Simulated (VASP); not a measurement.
Input of a VASP 6.6.1 run:

File INCAR:

```
SYSTEM = W
PREC = Accurate ; ENCUT = 500
EDIFF = 1E-6 ; ISMEAR = -1
SIGMA = 0.05 ; LREAL = .False.
LASPH = .True. ; NELM = 120
ALGO = Normal ; ISIF = 2
LWAVE = .False. ; LCHARG = .False.
GGA = PE ; NBANDS = 13
GGA_COMPAT = .False.
```

KPOINTS

```
Automatic mesh
0
Gamma
  22 22 22
  0 0 0
```

Contents of POSCAR:

```
W
1.0
    0.0000000000      2.0182384195      2.0182384195
    2.0182384195      0.0000000000      2.0182384195
    2.0182384195      2.0182384195      0.0000000000
W
1
Direct
    0.0000000000      0.0000000000      0.0000000000
```

Potentials or basis: VASP PAW PBE potentials, release 64 (W_sv).

The run is started by

```sh
$ cat potpaw_PBE.64/W_sv/POTCAR > POTCAR
$ mpirun -np 1 vasp_std > vasp.out
```

(1) Predict the band gap on the k mesh.

(2) Predict the pressure.

Results:

(1) zero (bands 7 and 8 overlap by 3.59 eV).

(2) 0.4 GPa.

Caveat: spin-orbit coupling is left out, which moves the levels of the heavy elements.

Run time: the PBE single point behind this took 30 s (wall time) on one MPI rank of Intel Xeon 8481C. The host was shared, so the time is rough.
